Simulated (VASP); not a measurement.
Here is a VASP 6.6.1 calculation.

The input INCAR:

```
SYSTEM = Ge
ALGO = Normal ; EDIFF = 1E-6
ENCUT = 500 ; GGA = PS
GGA_COMPAT = .FALSE. ; ISIF = 2
ISMEAR = -1 ; LASPH = .TRUE.
LCHARG = .FALSE. ; LREAL = .FALSE.
LWAVE = .FALSE. ; NBANDS = 36
NELM = 120 ; PREC = Accurate
SIGMA = 0.1
```

The input KPOINTS:

```
k-points
0
G
  3 3 1
  0 0 0
```

Contents of POSCAR:

```
Ge
1.0
    4.0504045400      0.0000000000      0.0000000000
   -2.0252022700      3.5077532200      0.0000000000
    0.0000000000      0.0000000000     10.9933590000
Ge
4
Direct
    0.0000000000      0.0000000000      0.9774520000
    0.0000000000      0.0000000000      0.4774520000
    0.3333333333      0.6666666667      0.9148480000
    0.6666666667      0.3333333333      0.4148480000
```

Potentials or basis: VASP PAW PBE potentials, release 64 (Ge_d).

Run with:

```sh
$ cat potpaw_PBE.64/Ge_d/POTCAR > POTCAR
$ mpirun -np 1 vasp_std > vasp.out
```

(1) What does it give for the band gap on the k mesh?

(2) What does it give for the largest force?

(3) What does it give for the pressure?

Results:

(1) zero (filled and empty bands touch).

(2) 0.110 eV/Å.

(3) -0.8 GPa.

Caveat: the k points lie up to 0.60 Å⁻¹ apart; semilocal functionals underestimate gaps, and a narrow one can read as zero; the PAW data sets were made with another functional, which shifts forces and pressure a little.

Run time: the PBEsol single point behind this (4 atoms in its input) took 27 s on one MPI rank of Intel Xeon (Emerald Rapids). The host was shared with other jobs.
